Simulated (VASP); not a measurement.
Input of a VASP 6.6.1 run:

Contents of POSCAR:

```
WS2
1.0
    3.1842228900      0.0000000000      0.0000000000
   -1.5921114500      2.7576179200      0.0000000000
    0.0000000000      0.0000000000     12.9782823600
W S
2 4
Direct
    0.3333333300      0.6666666700      0.2500000000
    0.6666666700      0.3333333300      0.7500000000
    0.3333333300      0.6666666700      0.6298049400
    0.6666666700      0.3333333300      0.1298049400
    0.3333333300      0.6666666700      0.8701950600
    0.6666666700      0.3333333300      0.3701950600
```

Contents of INCAR.step1:

```
PREC     = Accurate       # precision mode
ENCUT    = 600            # plane-wave cutoff, eV
ISMEAR   = 0              # smearing method
SIGMA    = 0.02           # smearing width, eV
LREAL    = False          # projectors in reciprocal space
LASPH    = True           # aspherical terms in the spheres
NELM     = 80             # most SCF steps
GGA      = PE             # functional
ALGO     = Normal         # electronic algorithm
EDIFF    = 1E-4           # SCF threshold, eV
LWAVE    = True           # write WAVECAR
LCHARG   = False          # write CHGCAR
```

Contents of INCAR.step2:

```
PREC     = Accurate       # precision mode
ENCUT    = 600            # plane-wave cutoff, eV
EDIFF    = 1E-6           # SCF threshold, eV
ISMEAR   = 0              # smearing method
SIGMA    = 0.02           # smearing width, eV
LREAL    = False          # projectors in reciprocal space
LASPH    = True           # aspherical terms in the spheres
NELM     = 80             # most SCF steps
ALGO     = Normal         # electronic algorithm
ISIF     = 3              # what is computed and relaxed
LWAVE    = False          # write WAVECAR
LCHARG   = False          # write CHGCAR
METAGGA  = R2SCAN         # meta-GGA
LMIXTAU  = True         
IBRION   = 2              # ionic algorithm
NSW      = 100            # ionic steps
EDIFFG   = -0.005         # ionic threshold
ISTART   = 1
```

File KPOINTS:

```
Automatic mesh
0
Gamma
  12 12 2
```

Potentials or basis: VASP PAW PBE potentials, release 64 (W_sv, S).

Run with:

```bash
$ cat potpaw_PBE.64/W_sv/POTCAR potpaw_PBE.64/S/POTCAR > POTCAR
$ cp INCAR.step1 INCAR
$ mpirun -np 1 vasp_std > vasp.out
$ cp INCAR.step2 INCAR
$ mpirun -np 1 vasp_std > vasp.out
```

**Question.** Estimate the relaxed cell.

**Answer.** a = 3.184 Å, b = 3.184 Å, c = 13.047 Å, α = 90.00°, β = 90.00°, γ = 120.00°.

**Question.** Predict the relaxed volume.

**Answer.** 19.09 Å³/atom.

**Question.** Estimate the band gap on the k mesh.

**Answer.** 1.37 eV (least direct gap 1.87 eV).

**Question.** Estimate the space group after relaxing (to 0.1 Å).

**Answer.** P6_3/mmc (No. 194).

Forces in eV/Å, atoms in the order of the input:
```
W    0.000  0.000  0.000
W    0.000  0.000  0.000
S    0.000  0.000 -0.003
S    0.000  0.000 -0.003
S    0.000  0.000  0.003
S    0.000  0.000  0.003
```

Caveat: the PAW data sets were made with another functional, which shifts forces and pressure a little; spin-orbit coupling is left out, which moves the levels of the heavy elements. A k mesh can miss the band edges.

The r2SCAN cell relaxation behind this (6 atoms in its input) took 1.9 h of wall time on one MPI rank of virtual AMD Turin. The host was shared, so the time is rough.
